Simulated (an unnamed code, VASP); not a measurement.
## One calculation of Be2SO3, two programs

The input INCAR:

```
SYSTEM = Be2SO3
PREC     = Accurate       ! precision mode
ENCUT    = 600            ! plane-wave cutoff, eV
EDIFF    = 1E-6           ! SCF threshold, eV
ISMEAR   = 0              ! smearing method
SIGMA    = 0.1            ! smearing width, eV
LREAL    = .False.        ! projectors in reciprocal space
LASPH    = .True.         ! aspherical terms in the spheres
NELM     = 60             ! most SCF steps
ALGO     = Normal         ! electronic algorithm
ISIF     = 3              ! what is computed and relaxed
LWAVE    = .False.        ! write WAVECAR
LCHARG   = .False.        ! write CHGCAR
GGA      = PE             ! functional
IBRION   = 2              ! ionic algorithm
NSW      = 90             ! ionic steps
EDIFFG   = -0.04          ! ionic threshold
```

File KPOINTS:

```
regular mesh
0
Gamma
  6 6 4
  0 0 0
```

The input POSCAR:

```
Be2SO3
1.0
    4.1347665500      0.0000000000      0.0000000000
   -2.0673832700      3.5808128700      0.0000000000
    0.0000000000      0.0000000000      4.3549025300
Be S O
2 1 3
Direct
    0.3333333300      0.6666666700      0.5000000000
    0.6666666700      0.3333333300      0.5000000000
    0.0000000000      0.0000000000      0.5000000000
    0.5000000000      0.0000000000      0.5000000000
    0.0000000000      0.5000000000      0.5000000000
    0.5000000000      0.5000000000      0.5000000000
```

Input for the unnamed code:

```yaml
crystal:
  lattice:
    - [4.13476655, 0.0, 0.0]
    - [-2.06738327, 3.58081287, 0.0]
    - [0.0, 0.0, 4.35490253]
  atoms:
    - { symbol: Be, position: [0.33333333, 0.66666667, 0.5] }
    - { symbol: Be, position: [0.66666667, 0.33333333, 0.5] }
    - { symbol: S, position: [0.0, 0.0, 0.5] }
    - { symbol: O, position: [0.5, 0.0, 0.5] }
    - { symbol: O, position: [0.0, 0.5, 0.5] }
    - { symbol: O, position: [0.5, 0.5, 0.5] }
basis:
  ecutwfc: 420
kpoints:
  mp_grid: { grid: [6, 6, 4] }
hamiltonian:
  xc: pbe
scf:
  occupations: { method: gaussian, width: 0.1 }
  lower_state_search: "off"
output:
  forces: true
  stress: true
  eigenvalues: true
relax:
  adjacent_minimum: "off"
  f_tol: 0.04
  max_steps: 70
  cell: { stress_tol: 0.4 }
```

Alike in both runs: task relaxation of cell and atoms; functional PBE; k mesh 6 × 6 × 4; occupations gaussian, width 0.1 eV; no spin polarisation.

```csv
,VASP,unnamed code
version,VASP 6.6.1,unnamed code
potentials or method,"VASP PAW PBE potentials, release 64 (Be, S, O)","scalar-relativistic, plane waves, PAW"
plane-wave cutoff (eV),600,420
valence electrons in the cell,28,28
```

```tsv
	VASP	unnamed code	unnamed code less VASP
gap on the k mesh at the Fermi level, each at its own relaxed structure (eV)	none	none	-
relaxed volume (Å³/atom)	11.93	11.95	+0.023
relaxed length of the cell vector where the two differ most in proportion (Å)	3.152	3.128	-0.0243
```

A gap of «none» marks a metal or a gap that the smearing closes.

The k mesh is coarse, so the values compare programs but aren't converged.

How long it took:

|  | unnamed code | VASP |
| --- | --- | --- |
| wall time | 58 s | not given |
| run on | 1 thread | 1 core |
| processor | Intel Xeon at 2.5 GHz (Skylake/Cascade Lake) | Intel Xeon 6975P-C (Granite Rapids) |
| launch command | `dft run input.yaml --threads 1 --pin off --max-ram 2560MiB --backend cpu --events-out ev --progress --plain --runs-dir out` | `mpirun -np 1 vasp_std > vasp.out` |

Each time is that of a single run on a host shared with other jobs, which can slow it. The unnamed code's time covers its whole relaxation, of 15 steps. The unnamed code was a development build. These times show the scale of the cost.
